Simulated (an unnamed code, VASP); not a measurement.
CdHg2Se3 in VASP and in the unnamed code

```
Cd Hg Se
1.0
     3.67626   -2.36645    0.00534
     3.67626    2.36645    0.00534
    -1.00062    0.00000   10.01376
Cd Hg Se
1 2 3
Direct
  0.36268 0.63732 0.00000
  0.99615 0.28203 0.67063
  0.71797 0.00385 0.32937
  0.51102 0.48898 0.50000
  0.94663 0.53445 0.15408
  0.46555 0.05337 0.84592
```

Alike in both runs: functional PBE; k mesh 8 × 8 × 4; occupations gaussian, width 0.02 eV; no spin polarisation.

The unnamed code relaxed the structure, and its values are those at the end. VASP's run is a single point on that final structure, the one shown.

|  | VASP | unnamed code |
| --- | --- | --- |
| version | VASP 6.6.1 | unnamed code |
| potentials or method | VASP PAW PBE potentials, release 64 (Cd, Hg, Se) | scalar-relativistic, plane waves, PAW |
| plane-wave cutoff (eV) | 520 | 420 |
| valence electrons in the cell | 54 | 108 |

The unnamed code gave:

```
gap on the k mesh at the Fermi level (eV) : 0.96
least direct gap on the mesh (eV)         : 0.99
pressure (GPa)                            : 0.0
rms of the force components (eV/Å)        : 0.003
```

Problem. Estimate VASP's values.

Solution. gap on the k mesh at the Fermi level (eV): 0.95; least direct gap on the mesh (eV): 0.98; pressure (GPa): 0.3; rms of the force components (eV/Å): 0.028.

VASP's potentials hold 54 valence electrons a cell and the unnamed code's 108, so a difference there can come from the potentials and not from the codes.

Neither program's run includes spin-orbit coupling.

Time and hardware:

- unnamed code: 179 s of wall time on 1 thread of an Intel Xeon 6975P-C (Granite Rapids), started by `dft run input.yaml --threads 1 --pin off --max-ram 2560MiB --backend cpu --events-out ev --progress --plain --runs-dir out`.

Each run was timed once on a shared host, so it is rough. The unnamed code's time covers its whole relaxation, of 4 steps. The unnamed code was a development build. These times show the scale of the cost.
